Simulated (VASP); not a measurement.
A run of VASP 6.6.1 is set up as follows.

INCAR

```
ALGO = Normal
EDIFF = 1E-6
ENCUT = 500
GGA = PE
GGA_COMPAT = F
ISIF = 2
ISMEAR = -1
LASPH = T
LCHARG = F
LREAL = F
LWAVE = F
NBANDS = 30
NELM = 120
PREC = Accurate
SIGMA = 0.02
```

Contents of KPOINTS:

```
k-points
0
Gamma
  3 3 3
```

The input POSCAR:

```
In3As
1.0
    4.8565150714      0.0000000000      0.0000000000
    0.0000000000      4.8565150714      0.0000000000
    0.0000000000      0.0000000000      4.8565150714
As In
1 3
Direct
    0.0000000000      0.0000000000      0.0000000000
    0.5000000000      0.0000000000      0.0000000000
    0.0000000000      0.0000000000      0.5000000000
    0.0000000000      0.5000000000      0.0000000000
```

Potentials or basis: VASP PAW PBE potentials, release 64 (As, In_d).

The run is started by

```bash
$ cat potpaw_PBE.64/As/POTCAR potpaw_PBE.64/In_d/POTCAR > POTCAR
$ mpirun -np 1 vasp_std > vasp.out
```

(1) Predict the pressure.

(2) What does it give for the band gap on the k mesh?

## Answers

(1) 20.1 GPa.

(2) 0.16 eV.

Caveat: the k points lie up to 0.43 Å⁻¹ apart; spin-orbit coupling is left out, which moves the levels of the heavy elements; an odd mesh through Γ misses points on the zone boundary, where band edges can lie.

Timing: the PBE single point behind this (4 atoms in its input) needed 24 s of wall time on one MPI rank of Intel Xeon 8481C. The host was shared, so the time is rough.
